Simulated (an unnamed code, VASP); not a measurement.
Two plane-wave programs on BaO

INCAR

```
ALGO = Normal
EDIFF = 1E-6
ENCUT = 1340
GGA = PE
GGA_COMPAT = False
ISIF = 2
ISMEAR = 0
LASPH = True
LCHARG = False
LREAL = False
LWAVE = False
NBANDS = 15
NELM = 120
PREC = Accurate
SIGMA = 0.02
```

KPOINTS

```
k-points
0
Gamma
  8 8 8
```

Contents of POSCAR:

```
BaO
1.0
    0.0000000000      2.7500000000      2.7500000000
    2.7500000000      0.0000000000      2.7500000000
    2.7500000000      2.7500000000      0.0000000000
Ba O
1 1
Direct
   -0.0081818182      0.0081818182      0.0081818182
    0.5000000000      0.5000000000      0.5000000000
```

Input for the unnamed code:

```yaml
crystal:
  lattice:
    - [0.0, 2.75, 2.75]
    - [2.75, 0.0, 2.75]
    - [2.75, 2.75, 0.0]
  atoms:
    - { symbol: Ba, position: [-0.0081818182, 0.0081818182, 0.0081818182] }
    - { symbol: O, position: [0.5, 0.5, 0.5] }
basis:
  ecutwfc: 420
kpoints:
  mp_grid: { grid: [8, 8, 8] }
hamiltonian:
  xc: pbe
scf:
  occupations: { method: gaussian, width: 0.02 }
output:
  forces: true
  stress: true
  eigenvalues: true
```

Change from the starting cell: one atom moved.

Alike in both runs: task single point; functional PBE; k mesh 8 × 8 × 8; occupations gaussian, width 0.02 eV; no spin polarisation.

|  | VASP | unnamed code |
| --- | --- | --- |
| version | VASP 6.6.1 | unnamed code |
| potentials or method | VASP PAW PBE potentials, release 64 (Ba_sv, O_h) | scalar-relativistic, plane waves, PAW |
| plane-wave cutoff (eV) | 1340 | 420 |
| valence electrons in the cell | 16 | 16 |

```tsv
	VASP	unnamed code	unnamed code less VASP
gap on the k mesh at the Fermi level (eV)	1.90	1.97	+0.068
least direct gap on the mesh (eV)	1.90	1.97	+0.068
pressure (GPa)	4.8	3.0	-1.78
traceless stress, the component that is largest in VASP (GPa)	0.11	0.09	-0.022
rms of the force components (eV/Å)	0.024	0.014	-0.0105
```

Atom by atom the forces differ by 0.011 eV/Å (rms over components).

Neither program's run includes spin-orbit coupling.

Run times:

|  | unnamed code | VASP |
| --- | --- | --- |
| wall time | 1.6 s | not given |
| run on | 1 thread | 1 core |
| processor | not recorded | AMD EPYC 7R43 (Zen 3) |
| launch command | `dft run input.yaml --threads 1 --pin off --max-ram 1331MiB --backend cpu --events-out ev --progress --plain --runs-dir out` | `mpirun -np 1 vasp_std > vasp.out` |

Each time is that of a single run on a shared host, so it is rough. A run may also have computed things that aren't shown. The unnamed code was a development build.
